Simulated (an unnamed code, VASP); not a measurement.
## Two plane-wave programs on Li2O

Contents of INCAR:

```
SYSTEM = Li2O
  PREC = Accurate
  ENCUT = 750
  EDIFF = 1E-6
  ISMEAR = 0
  SIGMA = 0.05
  LREAL = .FALSE.
  LASPH = .TRUE.
  NELM = 120
  ALGO = Normal
  ISIF = 2
  LWAVE = .FALSE.
  LCHARG = .TRUE.
  GGA = PS
  LELF = .TRUE.
  LVHAR = .TRUE.
  NBANDS = 13
  GGA_COMPAT = .FALSE.
```

The input KPOINTS:

```
Automatic mesh
0
G
  8 8 8
  0 0 0
```

File POSCAR:

```
Li2O
1.0
    0.0000000000      2.3095000000      2.3095000000
    2.3095000000      0.0000000000      2.3095000000
    2.3095000000      2.3095000000      0.0000000000
Li O
2 1
Direct
    0.2500000000      0.2500000000      0.2500000000
    0.7500000000      0.7500000000      0.7500000000
    0.0487118424      0.0487118424     -0.0487118424
```

Input for the unnamed code:

```yaml
crystal:
  lattice:
    - [0.0, 2.3095, 2.3095]
    - [2.3095, 0.0, 2.3095]
    - [2.3095, 2.3095, 0.0]
  atoms:
    - { symbol: Li, position: [0.25, 0.25, 0.25] }
    - { symbol: Li, position: [0.75, 0.75, 0.75] }
    - { symbol: O, position: [0.0487118424, 0.0487118424, -0.0487118424] }
basis:
  ecutwfc: 420
kpoints:
  mp_grid: { grid: [8, 8, 8] }
hamiltonian:
  xc: pbesol
scf:
  occupations: { method: gaussian, width: 0.05 }
output:
  forces: true
  stress: true
  eigenvalues: true
```

Change from the starting cell: all O atoms moved +0.225 Å, as atom 3 along Cartesian [0 0 1].

Alike in both runs: task single point; functional PBEsol; k mesh 8 × 8 × 8; occupations gaussian, width 0.05 eV; no spin polarisation.

|  | VASP | unnamed code |
| --- | --- | --- |
| version | VASP 6.6.1 | unnamed code |
| potentials or method | VASP PAW PBE potentials, release 64 (Li_sv, O) | scalar-relativistic, plane waves, PAW |
| plane-wave cutoff (eV) | 750 | 420 |
| valence electrons in the cell | 12 | 12 |

```tsv
	VASP	unnamed code	unnamed code less VASP
gap on the k mesh at the Fermi level (eV)	4.69	4.70	+0.010
least direct gap on the mesh (eV)	5.04	5.04	0.000
pressure (GPa)	0.6	0.5	-0.10
traceless stress, the component that is largest in VASP (GPa)	-1.46	-1.35	+0.109
rms of the force components (eV/Å)	0.455	0.438	-0.0167
```

VASP's potentials were made for PBE, not for PBEsol. Atom by atom the forces differ by 0.017 eV/Å (rms over components).
